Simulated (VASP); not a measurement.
ZrO2:

```
Zr O
1.0
     5.11414    0.00000    0.00000
     0.00000    5.16738    0.00000
    -0.84207    0.00000    5.21989
Zr O
4 8
Cartesian
  0.8155 2.3785 3.7009
  3.0355 4.9622 4.1289
  3.4566 2.7888 1.5190
  1.2365 0.2051 1.0910
  -0.3577 0.8707 4.4176
  4.2088 3.4544 3.4122
  4.6298 4.2967 0.8023
  0.0633 1.7130 1.8076
  1.4717 3.8451 5.1113
  2.3793 1.2614 2.7185
  2.8004 1.3223 0.1086
  1.8927 3.9060 2.5014
```

Base run:

- Program: VASP 6.6.1
- Functional: PBEsol
- Potentials or basis: VASP PAW PBE potentials, release 64 (Zr_sv, O)
- Cutoff: 600 eV
- k mesh: 5 × 5 × 5
- Occupations: fermi-dirac, width 0.05 eV
- Spin: no spin polarisation

Its results: band gap on the k mesh 3.69 eV (least direct gap 3.74 eV); pressure 3.4 GPa; largest force 0.207 eV/Å.

Task: The run is repeated on the same cell with these changes: functional from PBEsol to PBE exchange alone. What comes out?

Result: Band gap on the k mesh 3.86 eV (least direct gap 3.91 eV); pressure 30.6 GPa; largest force 0.365 eV/Å.

Caveats: the cell stands under pressure; the PAW data sets were made with another functional, which shifts forces and pressure a little (at least some runs).

A k mesh can miss the band edges.

Time and hardware: two timed runs behind this (inputs of 12 atoms) took 3.1 min of wall time each, on one MPI rank of Intel Xeon 6975P-C (Granite Rapids). For example: PBEsol single point, 3.1 min. Launch command: `mpirun -np 1 vasp_std > vasp.out`. The hosts were shared, so the times are rough.
